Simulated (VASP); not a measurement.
# HfC (rocksalt type) (Fm-3m) in VASP: further runs

The runs below take HfC (rocksalt type) through single point, with PBE.

All numbers are computed with VASP 6.6.1; they aren't measurements. Logs are shortened: lines on timing, memory, paths and dates and some standing lists are left out, and cuts for length are marked.

### 1 The cell of the first run

It takes space group Fm-3m (No. 225, cubic). Conventional cell: a = 4.091 Å, b = 4.091 Å, c = 4.091 Å, α = 90.00°, β = 90.00°, γ = 90.00°. Hf (site symmetry m-3m) has 6 C at 2.05 Å within 2.7 Å. Within 2.7 Å of C (site symmetry m-3m) lie 6 Hf at 2.05 Å.

### 2 Single point, PBE

Contents of INCAR:

```
SYSTEM = HfC
PREC = Accurate
ENCUT = 600
EDIFF = 1E-6
ISMEAR = -1
SIGMA = 0.08
LREAL = .False.
LASPH = .True.
NELM = 120
ALGO = Normal
ISIF = 2
LWAVE = .False.
LCHARG = .False.
GGA = PE
NBANDS = 14
GGA_COMPAT = .False.
```

Contents of KPOINTS:

```
regular mesh
0
Gamma
  17 17 17
  0 0 0
```

Contents of POSCAR:

```
HfC
1.0
    0.0000000000      2.0454791596      2.0454791596
    2.0454791596      0.0000000000      2.0454791596
    2.0454791596      2.0454791596      0.0000000000
Hf C
1 1
Direct
    0.0000000000      0.0000000000      0.0000000000
    0.5000000000      0.5000000000      0.5000000000
```

Potentials or basis: VASP PAW PBE potentials, release 64 (Hf_pv, C).

Launch:

```sh
> cat potpaw_PBE.64/Hf_pv/POTCAR potpaw_PBE.64/C/POTCAR > POTCAR
> mpirun -np 1 vasp_std > vasp.out
```

OUTCAR:

```text
SYSTEM = HfC
   PREC = Accurate
   ENCUT = 600
   EDIFF = 1E-6
   ISMEAR = -1
   LREAL = .False.
   LASPH = .True.
   NELM = 120
   ISIF = 2
   GGA = PE

 ion  position               nearest neighbor table
   1  0.000  0.000  0.000-   2 2.05   2 2.05   2 2.05   2 2.05   2 2.05   2 2.05
   2  0.500  0.500  0.500-   1 2.05   1 2.05   1 2.05   1 2.05   1 2.05   1 2.05

  LATTYP: Found a face centered cubic cell.
 ALAT       =     4.0909583192

  Lattice vectors:

 A1 = (   0.0000000000,   2.0454791596,   2.0454791596)
 A2 = (   2.0454791596,   0.0000000000,   2.0454791596)
 A3 = (   2.0454791596,   2.0454791596,   0.0000000000)

Analysis of symmetry for initial positions (statically):
=====================================================================
 Subroutine PRICEL returns:
 Original cell was already a primitive cell.

 Routine SETGRP: Setting up the symmetry group for a
 face centered cubic supercell.

 Subroutine GETGRP returns: Found 48 space group operations
 (whereof 48 operations were pure point group operations)
 out of a pool of 48 trial point group operations.

The static configuration has the point symmetry O_h .

Analysis of symmetry for dynamics (positions and initial velocities):
=====================================================================
 Subroutine PRICEL returns:
 Original cell was already a primitive cell.

 Routine SETGRP: Setting up the symmetry group for a
 face centered cubic supercell.

 Subroutine GETGRP returns: Found 48 space group operations
 (whereof 48 operations were pure point group operations)
 out of a pool of 48 trial point group operations.

The dynamic configuration has the point symmetry O_h .

 Subroutine INISYM returns: Found 48 space group operations
 (whereof 48 operations are pure point group operations),
 and found     1 'primitive' translations

----------------------------------------------------------------------------------------

                                     Primitive cell

  volume of cell :      17.1165

  direct lattice vectors                    reciprocal lattice vectors
     0.000000000  2.045479160  2.045479160    -0.244441503  0.244441503  0.244441503
     2.045479160  0.000000000  2.045479160     0.244441503 -0.244441503  0.244441503
     2.045479160  2.045479160  0.000000000     0.244441503  0.244441503 -0.244441503

  length of vectors
     2.892744369  2.892744369  2.892744369     0.423385103  0.423385103  0.423385103

  position of ions in fractional coordinates (direct lattice)
     0.000000000  0.000000000  0.000000000
     0.500000000  0.500000000  0.500000000

  ion indices of the primitive-cell ions
   primitive index   ion index
                 1           1
                 2           2

----------------------------------------------------------------------------------------

 KPOINTS: regular mesh

Automatic generation of k-mesh.
 Grid dimensions read from file:
 generate k-points for:   17   17   17

 Generating k-lattice:

  Cartesian coordinates                     Fractional coordinates (reciprocal lattice)
    -0.014378912  0.014378912  0.014378912     0.058823529  0.000000000  0.000000000
     0.014378912 -0.014378912  0.014378912     0.000000000  0.058823529  0.000000000
     0.014378912  0.014378912 -0.014378912     0.000000000  0.000000000  0.058823529

  Length of vectors
     0.024905006  0.024905006  0.024905006

  Shift w.r.t. Gamma in fractional coordinates (k-lattice)
     0.000000000  0.000000000  0.000000000

 Subroutine IBZKPT returns following result:
 ===========================================

 Found    165 irreducible k-points:

 Following reciprocal coordinates:
            Coordinates               Weight
  0.000000  0.000000  0.000000      1.000000
  0.058824  0.000000  0.000000      8.000000
  0.117647  0.000000  0.000000      8.000000
  0.176471  0.000000  0.000000      8.000000
  0.235294  0.000000  0.000000      8.000000
  0.294118  0.000000  0.000000      8.000000
[... 16 lines left out ...]
 -0.176471  0.058824  0.000000     24.000000
 -0.117647  0.058824  0.000000     24.000000
 [... further k-points ...]
   k-points           NKPTS =    165   k-points in BZ     NKDIM =    165   number of bands    NBANDS=     14
   number of dos      NEDOS =    301   number of ions     NIONS =      2
   total plane-waves  NPLWV =  13824
   dimension x,y,z NGX =    24 NGY =   24 NGZ =   24
   dimension x,y,z NGXF=    48 NGYF=   48 NGZF=   48
   ions per type =               1   1
   NGX,Y,Z   is equivalent  to a cutoff of  13.79, 13.79, 13.79 a.u.
   NGXF,Y,Z  is equivalent  to a cutoff of  27.59, 27.59, 27.59 a.u.
 SYSTEM =  HfC
   PREC   = accura    normal or accurate (medium, high low for compatibility)
   ISTART =      0    job   : 0-new  1-cont  2-samecut
   ICHARG =      2    charge: 1-file 2-atom 10-const
   ISPIN  =      1    spin polarized calculation?
   LNONCOLLINEAR =      F non collinear calculations
   LSORBIT =      F    spin-orbit coupling
   LASPH  =      T    aspherical Exc in radial PAW
   ENCUT  =  600.0 eV  44.10 Ry    6.64 a.u.   5.78  5.78  5.78*2*pi/ulx,y,z
   NELM   =    120;   NELMIN=  2; NELMDL= -5     # of ELM steps
   EDIFF  = 0.1E-05   stopping-criterion for ELM
   LREAL  =      F    real-space projection
   EDIFFG = 0.1E-04   stopping-criterion for IOM
   NSW    =      0    number of steps for IOM
   IBRION =     -1    ionic relax: 0-MD 1-quasi-New 2-CG
   NFREE  =      0    steps in history (QN), initial steepest desc. (CG)
   ISIF   =      2    stress and relaxation
   ISYM   =      2    0-nonsym 1-usesym 2-fastsym
   POTIM  = 0.5000    time-step for ionic-motion
   TEBEG  =    0.0;   TEEND  =   0.0 temperature during run
   PSTRESS=    0.0 pullay stress
   NELECT =      14.0000    total number of electrons
   NUPDOWN=      -1.0000    fix difference up-down
   EMIN   =  10.00;   EMAX   =-10.00  energy-range for DOS
   EFERMI =   0.00;   METHOD = LEGACY
   ISMEAR =    -1;   SIGMA  =   0.08  broadening in eV -4-tet -1-fermi 0-gaus
   EFERMI_NEDOS =   21; number of points for ismear=-14 and -15
   IALGO  =     38    algorithm
   IMIX   =      4    mixing-type and parameters
     AMIX     =   0.40;   BMIX     =  1.00
     AMIX_MAG =   1.60;   BMIX_MAG =  1.00
  volume/ion in A,a.u.               =       8.56        57.75
  Fermi-wavevector in a.u.,A,eV,Ry     =   1.531014  2.893197 31.892102  2.344003
  Thomas-Fermi vector in A             =   2.638417
   LORBIT       =      0    0 simple, 1 ext, 2 COOP (PROOUT), +10 PAW based schemes
   GGA     = PE    functional components
   LHFCALC =     F    Hartree Fock is set to
   AEXX    =    0.0000 exact exchange contribution
   IVDW    =     0    specifies the selected vdW correction
   LEPSILON=     F    determine dielectric tensor
   LRPA    =     F    only Hartree local field effects (RPA)
 non-spin polarized calculation
  energy-cutoff  :      600.00
  volume of cell :       17.12
 maximum number of plane-waves:       584
   NGX = 11   NGY = 11   NGZ = 11

 number of electron      14.0000000 magnetization

 Free energy of the ion-electron system (eV)
  ---------------------------------------------------
  ext. energy  EPLUGINS =         0.00000000
  ---------------------------------------------------
  free energy    TOTEN  =       -17.50454770 eV

  energy without entropy =      -17.50054415  energy(sigma->0) =      -17.50254593

 E-fermi :   9.4566     XC(G=0): -14.3090

 val. band max:        9.4331725416   @ k =   0.3529   0.3529   0.0000
 cond. band min:       9.4869019431   @ k =   0.0588   0.0000   0.0000
 fundamental gap:      0.0537294015
 Fermi energy:         9.4565613221

 k-point     1 :       0.0000    0.0000    0.0000
  band No.  band energies     occupation
      1     -18.4070      2.00000
      2     -18.4070      2.00000
      3     -18.4070      2.00000
      4      -4.7887      2.00000
      5      10.5546      0.00000
      6      10.5546      0.00000
      7      10.5546      0.00000
      8      10.5838      0.00000
      9      10.5838      0.00000
     10      10.5838      0.00000
     11      13.8944      0.00000
     12      13.8944      0.00000
     13      21.3894      0.00000
     14      21.4349      0.00000

 k-point     2 :       0.0588    0.0000    0.0000
  band No.  band energies     occupation
      1     -18.5139      2.00000
      2     -18.4143      2.00000
      3     -18.4143      2.00000
      4      -4.6145      2.00000
      5       9.4869      0.81261
      6       9.7862      0.03195
      7       9.7862      0.03195
      8      10.9401      0.00000
      9      10.9401      0.00000
     10      11.4337      0.00000
     11      14.5915      0.00000
     12      14.5915      0.00000
     13      21.5584      0.00000
     14      21.8297      0.00000

 k-point     3 :       0.1176    0.0000    0.0000
  band No.  band energies     occupation
      1     -18.8088      2.00000
      2     -18.4353      2.00000
      3     -18.4353      2.00000
      4      -4.1216      2.00000
      5       8.2884      2.00000
      6       8.6936      1.99986
      7       8.6936      1.99986
      8      11.3817      0.00000
      9      11.3817      0.00000
     10      12.0619      0.00000
     11      16.0888      0.00000
     12      16.0888      0.00000
     13      22.0116      0.00000
     14      22.9504      0.00000
[... 324 lines left out ...]
 k-point    23 :      -0.1765    0.0588    0.0000
  band No.  band energies     occupation
      1     -19.4000      2.00000
      2     -18.5789      2.00000
      3     -18.4412      2.00000
      4      -2.9877      2.00000
      5       6.4413      2.00000
      6       6.9357      2.00000
      7       7.5274      2.00000
      8      11.8532      0.00000
      9      12.5719      0.00000
     10      13.4634      0.00000
     11      17.5548      0.00000
     12      19.5827      0.00000
     13      22.9189      0.00000
     14      25.2798      0.00000

 k-point    24 :      -0.1176    0.0588    0.0000
  band No.  band energies     occupation
      1     -18.9775      2.00000
      2     -18.5258      2.00000
      3     -18.4166      2.00000
      4      -3.7660      2.00000
      5       7.6396      2.00000
      6       7.9266      2.00000
      7       8.3494      2.00000
      8      11.1892      0.00000
      9      12.1924      0.00000
     10      12.6282      0.00000
     11      15.9409      0.00000
     12      17.7085      0.00000
     13      22.3581      0.00000
     14      23.7476      0.00000

 [... further k-points ...]

------------------------ aborting loop because EDIFF is reached ----------------------------------------

  FORCE on cell =-STRESS in cart. coord.  units (eV):
  Direction    XX          YY          ZZ          XY          YZ          ZX
  --------------------------------------------------------------------------------------
  -------------------------------------------------------------------------------------
  Total       20.8652215     20.8652215     20.8652215      0.0000000     -0.0000000      0.0000000
  in kB     1953.0726970   1953.0726970   1953.0726970      0.0000000     -0.0000000      0.0000000
  external PRESSURE =    1953.0726970 kB  Pullay stress =       0.0000000 kB

 VOLUME and BASIS-vectors are now :
 -----------------------------------------------------------------------------
  energy-cutoff  :      600.00
  volume of cell :       17.12
      direct lattice vectors                 reciprocal lattice vectors
     0.000000000  2.045479160  2.045479160    -0.244441503  0.244441503  0.244441503
     2.045479160  0.000000000  2.045479160     0.244441503 -0.244441503  0.244441503
     2.045479160  2.045479160  0.000000000     0.244441503  0.244441503 -0.244441503

 POSITION                                       TOTAL-FORCE (eV/Angst)
 -----------------------------------------------------------------------------------
      0.00000      0.00000      0.00000        -0.000000      0.000000      0.000000
      2.04548      2.04548      2.04548         0.000000     -0.000000     -0.000000
 -----------------------------------------------------------------------------------
    total drift:                                0.000000     -0.000000     -0.000000

  FREE ENERGIE OF THE ION-ELECTRON SYSTEM (eV)
  ---------------------------------------------------
  free  energy   TOTEN  =       -17.5045477006 eV

  energy  without entropy=      -17.5005441546  energy(sigma->0) =      -17.50254593
```

It took 60 s on 1 thread of Intel Xeon 8481C, shared host; peak memory 0.18 GiB.

Results:

| Item | Value |
| --- | --- |
| Free energy | -17.5045 eV |
| Pressure | 195.3 GPa |
| Band gap on the k mesh | zero (bands 7 and 8 overlap by 1.63 eV) |

Caveat: the cell stands under pressure; spin-orbit coupling is left out, which moves the levels of the heavy elements.

### 3 Single point, PBE

Edit INCAR of step 2 so:

```diff
@@ -12,4 +12,6 @@
 LWAVE = .False.
-LCHARG = .False.
+LCHARG = .True.
 GGA = PE
+LELF = .True.
+LVHAR = .True.
 NBANDS = 14
```

KPOINTS is that of step 2.

Contents of POSCAR:

```
HfC
1.0
    0.0000000000      2.0457093275      2.0457093275
    2.0457093275      0.0000000000      2.0457093275
    2.0457093275      2.0457093275      0.0000000000
Hf C
1 1
Direct
    0.0000000000      0.0000000000      0.0000000000
    0.5000000000      0.5000000000      0.5000000000
```

Potentials or basis: VASP PAW PBE potentials, release 64 (Hf_pv, C).

Launch:

```sh
> cat potpaw_PBE.64/Hf_pv/POTCAR potpaw_PBE.64/C/POTCAR > POTCAR
> mpirun -np 1 vasp_std > vasp.out
```

Wall time 31 s (1 thread of Intel Xeon (Emerald Rapids), shared host); peak memory 0.18 GiB.

It converged, with:

| Item | Value |
| --- | --- |
| Free energy | -17.5116 eV |
| Pressure | 195.0 GPa |
| Band gap on the k mesh | zero (bands 7 and 8 overlap by 1.63 eV) |

Levels at points of the mesh, in eV from the Fermi level:
| k point | band 5 | band 6 | band 7 | band 8 | band 9 | band 10 |
| --- | --- | --- | --- | --- | --- | --- |
| (0.00, 0.00, 0.00) | 1.10 | 1.10 | 1.10 | 1.13 | 1.13 | 1.13 |

Caveat: the cell stands under pressure; spin-orbit coupling is left out, which moves the levels of the heavy elements.

The gap in the log of VASP goes by the Fermi energy; the results here count the filled bands.